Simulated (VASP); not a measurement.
Here is a VASP 6.6.1 calculation.

The input POSCAR:

```
SnS
1.0
    3.9591723900      0.0000000000      0.0000000000
    0.0000000000      4.3073408100      0.0000000000
    0.0000000000      0.0000000000     11.1214942900
Sn S
4 4
Direct
    0.2500000000      0.1150000000      0.1180000000
    0.2500000000      0.3850000000      0.6180000000
    0.7500000000      0.8850000000      0.8820000000
    0.7500000000      0.6150000000      0.3820000000
    0.7500000000      0.5220000000      0.1500000000
    0.7500000000      0.9780000000      0.6500000000
    0.2500000000      0.4780000000      0.8500000000
    0.2500000000      0.0220000000      0.3500000000
```

File INCAR.step1:

```
PREC = Accurate
ENCUT = 550
ISMEAR = 0
SIGMA = 0.2956
LREAL = F
LASPH = T
NELM = 120
NBANDS = 50
GGA = PE
ALGO = Normal
EDIFF = 1E-5
LWAVE = T
LCHARG = F
GGA_COMPAT = F
```

Contents of INCAR.step2:

```
PREC = Accurate
ENCUT = 550
EDIFF = 1E-6
ISMEAR = 0
SIGMA = 0.2956
LREAL = F
LASPH = T
NELM = 120
ALGO = Normal
ISIF = 2
LWAVE = F
LCHARG = F
METAGGA = R2SCAN
LMIXTAU = T
NBANDS = 50
ISTART = 1
GGA_COMPAT = F
```

The input KPOINTS:

```
regular mesh
0
Gamma
  5 4 2
```

Potentials or basis: VASP PAW PBE potentials, release 64 (Sn_d, S).

Launch:

```sh
$ cat potpaw_PBE.64/Sn_d/POTCAR potpaw_PBE.64/S/POTCAR > POTCAR
$ cp INCAR.step1 INCAR
$ mpirun -np 1 vasp_std > vasp.out
$ cp INCAR.step2 INCAR
$ mpirun -np 1 vasp_std > vasp.out
```

Q: What does it give for the largest force?

A: 0.141 eV/Å.

Q: Estimate the pressure.

A: 1.9 GPa.

Q: Predict the band gap on the k mesh.

A: 0.97 eV (least direct gap 1.59 eV).

Stress tensor (GPa, compression positive):
```
1.78 0.00 0.00
0.00 1.56 0.00
0.00 0.00 2.38
```

Caveat: so wide a smearing shifts energies and pressures; the PAW data sets were made with another functional, which shifts forces and pressure a little; spin-orbit coupling is left out, which moves the levels of the heavy elements. A k mesh can miss the band edges.

Cost: the r2SCAN single point behind this (8 atoms in its input) needed 17 min on one MPI rank of AMD EPYC 9755. The host was shared with other jobs, which can slow a run.
